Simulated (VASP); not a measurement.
## B: relaxation of cell and atoms with RPBE

Crystal: B.

```xyz
2
Lattice="1.6246 0.0000 0.0000 0.0000 2.8662 0.0000 0.0000 0.0000 3.9144" Properties=species:S:1:pos:R:3 pbc="T T T"
B     0.0000    1.4331    2.3849
B     0.8123    0.0000    1.5295
```

```json
{
 "Program": "VASP 6.6.1",
 "Task": "relaxation of cell and atoms",
 "Functional": "RPBE",
 "Potentials or basis": "VASP PAW PBE potentials, release 64 (B)",
 "Cutoff": "500 eV",
 "k mesh": "16 × 9 × 7",
 "Occupations": "fermi-dirac, width 0.05 eV",
 "Spin": "no spin polarisation",
 "Dipole correction": "no",
 "Further INCAR settings": "ALGO = Normal; EDIFF = 1e-07; IBRION = 2; EDIFFG = -0.01; NSW = 60; ISIF = 3"
}
```

- Relaxed volume: 10.20 Å³/atom
- Relaxed cell: a = 1.625 Å, b = 2.894 Å, c = 4.337 Å, α = 90.00°, β = 90.00°, γ = 90.00°
- Space group after relaxing (to 0.1 Å): Pmmn (No. 59)
- Energy gained by relaxing: 7.5 meV/atom
- Ionic steps: 29
- Pressure after relaxing: 0.0 GPa
- Band gap on the k mesh: zero (bands 3 and 4 overlap by 9.93 eV)

Stress tensor (GPa, compression positive):
```
 0.14  0.00  0.00
 0.00 -0.15  0.00
 0.00  0.00  0.14
```

The path:
```tsv
step	energy change (eV)	largest force (eV/Å)	pressure (GPa)	volume (Å³)
1	0.0000	0.1013	3.35	18.23
2	-0.0026	0.0348	-2.00	18.73
3	-0.0040	0.0137	-0.07	18.54
4	-0.0051	0.0177	0.46	18.65
5	-0.0052	0.0165	0.33	18.63
6	-0.0062	0.0293	0.28	18.71
7	-0.0092	0.0175	0.17	18.95
8	-0.0053	0.3220	0.12	19.42
9	-0.0097	0.0899	0.14	19.06
10	-0.0105	0.1007	-0.20	19.15
11	-0.0106	0.1062	-0.36	19.20
12	-0.0114	0.0749	0.14	19.23
13	-0.0119	0.0241	0.94	19.28
14	-0.0127	0.0022	0.67	19.39
15	-0.0132	0.0468	0.06	19.67
16	-0.0132	0.0401	0.15	19.62
17	-0.0136	0.0211	-0.12	19.74
18	-0.0140	0.0331	-0.82	20.04
19	-0.0142	0.0385	-0.63	20.08
20	-0.0144	0.0500	-0.22	20.15
21	-0.0145	0.0549	-0.05	20.18
22	-0.0146	0.0469	0.01	20.20
23	-0.0148	0.0230	0.17	20.25
24	-0.0148	0.0175	0.21	20.26
25	-0.0149	0.0077	0.15	20.29
26	-0.0149	0.0110	0.03	20.35
27	-0.0149	0.0084	0.10	20.37
28	-0.0149	0.0074	0.12	20.37
29	-0.0150	0.0002	0.04	20.40
```

Final structure:
```xyz
2
Lattice="1.6248 0.0000 0.0000 0.0000 2.8942 0.0000 0.0000 0.0000 4.3373" Properties=species:S:1:pos:R:3 pbc="T T T"
B     0.0000    1.4471    2.6170
B     0.8124    0.0000    1.7204
```

Levels at points of the mesh, in eV from the Fermi level:
```csv
k point,band 1,band 2,band 3,band 4,band 5,band 6,band 7
"(0.00, 0.00, 0.00)",-15.78,-6.26,-4.98,-2.02,2.91,7.66,10.08
"(0.50, 0.00, 0.00)",-6.65,-6.65,6.48,6.48,7.73,7.73,10.50
```

It took 2.6 min on 1 thread of Intel(R) Xeon(R) Processor (Emerald Rapids), on a shared host, peak memory 0.13 GiB.

Caveat: the PAW data sets were made with another functional, which shifts forces and pressure a little; this functional lacks dispersion, which binds layers or chains, so the pressure and a relaxed spacing across them are unreliable.
